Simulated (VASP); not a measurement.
Wanted: the native input for a VASP 6.6.1 run.

```yaml
Task: single point
Functional: PBE
Potentials_or_basis: VASP PAW PBE potentials, release 64 (Sc_sv, In_d, N)
Cutoff: 600 eV
k_mesh: 3 × 3 × 2
Occupations: gaussian, width 0.15 eV
Spin: no spin polarisation
Dipole_correction: no
Further_INCAR_settings: ALGO = Normal; EDIFF = 1e-06; NBANDS = 39
```

The structure of ScIn3N2 lies in POSCAR:

```
ScIn3N2
1.0
    4.4491581689      0.0000000000      0.0000000000
    0.0000000000      4.4491581689      0.0000000000
    0.0000000000      0.0000000000      7.1187859117
Sc In N
1 3 2
Direct
    0.0000000000      0.0000000000      0.4346145661
    0.0000000000      0.5000000000      0.7093583467
    0.5000000000      0.0000000000      0.7093583467
    0.0000000000      0.0000000000      0.0257681875
    0.0000000000      0.5000000000      1.0160715565
    0.5000000000      0.0000000000      1.0160715565
```

The cell was generated, and may not be a known phase.

The input as run:

INCAR

```
PREC = Accurate
ENCUT = 600
EDIFF = 1E-6
ISMEAR = 0
SIGMA = 0.15
LREAL = F
LASPH = T
NELM = 120
ALGO = Normal
ISIF = 2
LWAVE = F
LCHARG = F
GGA = PE
NBANDS = 39
GGA_COMPAT = F
```

KPOINTS

```
regular mesh
0
Gamma
  3 3 2
```

Potentials or basis: VASP PAW PBE potentials, release 64 (Sc_sv, In_d, N).

Launch:

```console
$ cat potpaw_PBE.64/Sc_sv/POTCAR potpaw_PBE.64/In_d/POTCAR potpaw_PBE.64/N/POTCAR > POTCAR
$ mpirun -np 1 vasp_std > vasp.out
```

It gave:

- Pressure: 0.4 GPa
- Largest force: 0.066 eV/Å
- Band gap on the k mesh: zero (bands 30 and 31 overlap by 0.30 eV)

Caveat: the k points lie up to 0.47 Å⁻¹ apart; spin-orbit coupling is left out, which moves the levels of the heavy elements.

Wall time 34 s on 1 thread of Intel Xeon 8481C, with other jobs on the host, peak memory 0.27 GiB.
